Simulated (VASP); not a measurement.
Here is a VASP 6.6.1 calculation.

INCAR

```
SYSTEM = Au
PREC = Accurate ; ENCUT = 500
EDIFF = 1E-7 ; ISMEAR = -1
SIGMA = 0.15 ; LREAL = .False.
LASPH = .True. ; NELM = 120
ALGO = Normal ; ISIF = 3
LWAVE = .False. ; LCHARG = .False.
GGA = RP ; IBRION = 2
NSW = 80 ; EDIFFG = -0.001
GGA_COMPAT = .False. ; NELMIN = 4
```

The input KPOINTS:

```
regular mesh
0
Gamma
  16 16 16
  0 0 0
```

Contents of POSCAR:

```
Au
1.0
    0.0000000000      2.0990970581      2.0990970581
    2.0990970581      0.0000000000      2.0990970581
    2.0990970581      2.0990970581      0.0000000000
Au
1
Direct
    0.0000000000      0.0000000000      0.0000000000
```

Potentials or basis: VASP PAW PBE potentials, release 64 (Au).

The run is started by

```bash
$ cat potpaw_PBE.64/Au/POTCAR > POTCAR
$ mpirun -np 1 vasp_std > vasp.out
```

(1) What does it give for the space group after relaxing (to 0.1 Å)?

(2) What does it give for the band gap on the k mesh?

Answers

(1) Fm-3m (No. 225).

(2) zero (an odd number of electrons rules out a gap without spin polarisation).

Caveat: spin-orbit coupling is left out, which moves the levels of the heavy elements.

The RPBE cell relaxation behind this needed 35 s of wall time on one MPI rank of Intel Xeon 8481C. The host was shared with other jobs, which can slow a run.
